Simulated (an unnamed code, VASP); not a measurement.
**CoBr in VASP and in the unnamed code**

```
CELL_PARAMETERS angstrom
3.30594 0.00000 0.00000
-1.65297 2.86302 0.00000
0.00000 0.00000 4.43641
ATOMIC_POSITIONS crystal
Co 0.00000 0.00000 0.00000
Br 0.00000 0.00000 0.50000
```

Alike in both runs: functional PBE; k mesh 12 × 12 × 10; occupations gaussian, width 0.1 eV; no spin polarisation.

The unnamed code relaxed the structure, and its values are those at the end. VASP's run is a single point on that final structure, the one shown.

```csv
,VASP,unnamed code
version,VASP 6.6.1,unnamed code
potentials or method,"VASP PAW PBE potentials, release 64 (Co, Br)","scalar-relativistic, plane waves, PAW"
plane-wave cutoff (eV),520,420
valence electrons in the cell,16,24
```

The unnamed code gave:

* gap on the k mesh at the Fermi level (eV): none
* pressure (GPa): 0.0

**Question.** Which values does VASP return?

**Answer.** gap on the k mesh at the Fermi level (eV): none; pressure (GPa): 0.2.

A gap of «none» marks a metal or a gap that the smearing closes. VASP's potentials hold 16 valence electrons a cell and the unnamed code's 24, so a difference there can come from the potentials and not from the codes.

How long it took:

- unnamed code: 34 s of wall time on 1 thread of an Arm Neoverse V1, started by `dft run input.yaml --threads 1 --pin off --max-ram 2560MiB --backend cpu --events-out ev --progress --plain --runs-dir out`.

Each run was timed once on a shared host, so it is rough. The unnamed code's time covers its whole relaxation, of 6 steps. The unnamed code was a development build.
